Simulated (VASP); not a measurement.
Crystal: AlGaBi2.

```xyz
4
Lattice="4.5130 0.0000 0.0000 0.0000 4.5130 0.0000 0.0000 0.0000 6.3353" Properties=species:S:1:pos:R:3 pbc="T T T"
Al    0.0000    0.0000    0.0000
Bi    0.0000    2.2565    1.5865
Bi    2.2565    0.0000    4.7489
Ga    2.2565    2.2565    3.1677
```

Base run:

- Program: VASP 6.6.1
- Functional: r2SCAN
- Potentials or basis: VASP PAW PBE potentials, release 64 (Al, Bi_d, Ga_d)
- Cutoff: 550 eV
- k mesh: 4 × 4 × 4
- Occupations: fermi-dirac, width 0.02 eV
- Spin: no spin polarisation

Its results: band gap on the k mesh zero (bands 23 and 24 overlap by 0.06 eV); pressure 0.1 GPa; largest force 0.027 eV/Å.

The run is repeated on the same cell with these changes: functional from r2SCAN to PBE; cutoff from 550 eV to 500 eV. What comes out?

Band gap on the k mesh zero (bands 23 and 24 overlap by 0.29 eV); pressure 1.7 GPa; largest force 0.074 eV/Å.

Caveats: spin-orbit coupling is left out, which moves the levels of the heavy elements; the PAW data sets were made with another functional, which shifts forces and pressure a little (at least some runs).

Wall time of the runs with 4 atoms in the input: PBE single point, 60 s; r2SCAN single point, 3.8 min. They ran on one MPI rank of Intel Xeon 8481C. Launch command: `mpirun -np 1 vasp_std > vasp.out`. The times give a sense of scale, and aren't a controlled comparison. The hosts were shared with other jobs.
